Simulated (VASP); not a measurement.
Wanted: the native input for a VASP 6.6.1 run.

```yaml
Task: single point
Functional: PBEsol
Potentials_or_basis: VASP PAW PBE potentials, release 64 (K_sv, Cl)
Cutoff: 520 eV
k_mesh: 1 × 1 × 1
Occupations: fermi-dirac, width 0.05 eV
Spin: no spin polarisation
Dipole_correction: no
Further_INCAR_settings: LREAL = Auto; ALGO = Normal; EDIFF = 1e-06; NBANDS = 72
```

The structure of K7Cl8 (a cell with a defect) lies in POSCAR:

```
K7Cl8
1.0
    0.0000000000      6.2747260000      6.2747260000
    6.2747260000      0.0000000000      6.2747260000
    6.2747260000      6.2747260000      0.0000000000
K Cl
7 8
Direct
   -0.0462649684      0.0833980639     -0.0853583089
   -0.0214033250      0.4180421583      0.1523572503
   -0.0594846691      0.6446257574      0.5089863685
    0.4505854120      0.1336472700      0.0247022739
    0.4324969728      0.0401611162      0.5486454707
    0.5047630765      0.5872686712     -0.0650307280
    0.5437289214      0.5410037028      0.4921091375
    0.2699400739      0.3727493440      0.2944192304
    0.1966141629      0.3313610825      0.8182189947
    0.2473096036      0.8524675022      0.2327591675
    0.1813943748      0.7839386134      0.7785837979
    0.7299282869      0.1642462157      0.2567124047
    0.7989512211      0.3381024128      0.6347528163
    0.7453711923      0.7754920295      0.1883269485
    0.7347731200      0.8177090123      0.7854685607
```

The input as run:

INCAR

```
SYSTEM = K7Cl8
  PREC = Accurate
  ENCUT = 520
  EDIFF = 1E-6
  ISMEAR = -1
  SIGMA = 0.05
  LREAL = Auto
  LASPH = .TRUE.
  NELM = 100
  ALGO = Normal
  ISIF = 2
  LWAVE = .FALSE.
  LCHARG = .TRUE.
  GGA = PS
  LELF = .TRUE.
  LVHAR = .TRUE.
  NBANDS = 72
```

KPOINTS

```
Automatic mesh
0
G
  1 1 1
  0 0 0
```

Potentials or basis: VASP PAW PBE potentials, release 64 (K_sv, Cl).

The run is started by

```sh
$ cat potpaw_PBE.64/K_sv/POTCAR potpaw_PBE.64/Cl/POTCAR > POTCAR
$ mpirun -np 1 vasp_gam > vasp.out
```

It gave:

```yaml
Pressure: 0.8 GPa
Largest_force: 2.331 eV/Å
Band_gap_on_the_k_mesh: zero (an odd number of electrons rules out a gap without spin polarisation)
```

Caveat: the k points lie up to 0.87 Å⁻¹ apart, too coarse for converged energies and pressures of a metal; the PAW data sets were made with another functional, which shifts forces and pressure a little; an odd number of electrons without spin polarisation forces a metal; a magnetic or distorted state may lie lower.

Wall time 2 min on 1 thread of Intel(R) Xeon(R) Platinum 8488C (Sapphire Rapids) (shared host), peak memory 0.62 GiB.
